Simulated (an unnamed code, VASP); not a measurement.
CsOsC3N3 in VASP and in the unnamed code

```
CELL_PARAMETERS angstrom
0.00000 5.05100 5.05100
5.05100 0.00000 5.05100
5.05100 5.05100 0.00000
ATOMIC_POSITIONS crystal
Cs 0.25000 0.25000 0.25000
Cs 0.75000 0.75000 0.75000
Os 0.00000 0.00000 0.00000
Os 0.50000 0.50000 0.50000
C 0.81231 0.18769 0.18769
C 0.18769 0.81231 0.18769
C 0.18769 0.18769 0.81231
C 0.18769 0.81231 0.81231
C 0.81231 0.18769 0.81231
C 0.81231 0.81231 0.18769
N 0.69650 0.30350 0.30350
N 0.30350 0.69650 0.30350
N 0.30350 0.30350 0.69650
N 0.30350 0.69650 0.69650
N 0.69650 0.30350 0.69650
N 0.69650 0.69650 0.30350
```

Alike in both runs: task single point; functional PBE; k mesh 4 × 4 × 4; occupations gaussian, width 0.1 eV; collinear spin.

```csv
,VASP,unnamed code
version,VASP 6.6.1,unnamed code
potentials or method,"VASP PAW PBE potentials, release 64 (Cs_sv, Os, C, N)","scalar-relativistic, plane waves, PAW"
plane-wave cutoff (eV),520,420
valence electrons in the cell,88,104
```

|  | VASP | unnamed code | unnamed code less VASP |
| --- | --- | --- | --- |
| gap on the k mesh at the Fermi level (eV) | 2.33 | 2.27 | -0.058 |
| least direct gap on the mesh (eV) | 2.34 | 2.27 | -0.062 |
| pressure (GPa) | 14.8 | 13.6 | -1.16 |
| rms of the force components (eV/Å) | 0.883 | 0.898 | +0.0148 |
| net moment per atom (μB) | 0.00 | 0.00 | 0.000 |

Atom by atom the forces differ by 0.074 eV/Å (rms over components). VASP's potentials hold 88 valence electrons a cell and the unnamed code's 104, so a difference there can come from the potentials and not from the codes. The unnamed code's warnings: seeded moment not kept.

Neither program's run includes spin-orbit coupling. Noted on VASP's run: the standard files for N, O and F lose accuracy on very short bonds.

Run times:

- unnamed code: 16 s of wall time on 1 thread of an Intel Xeon 6975P-C (Granite Rapids), started by `dft run input.yaml --threads 1 --pin off --max-ram 2560MiB --backend cpu --events-out ev --progress --plain --runs-dir out`.

Each run was timed once on a shared host, so it is rough. A run may also have computed things that aren't shown. The unnamed code was a development build. These times show the scale of the cost.
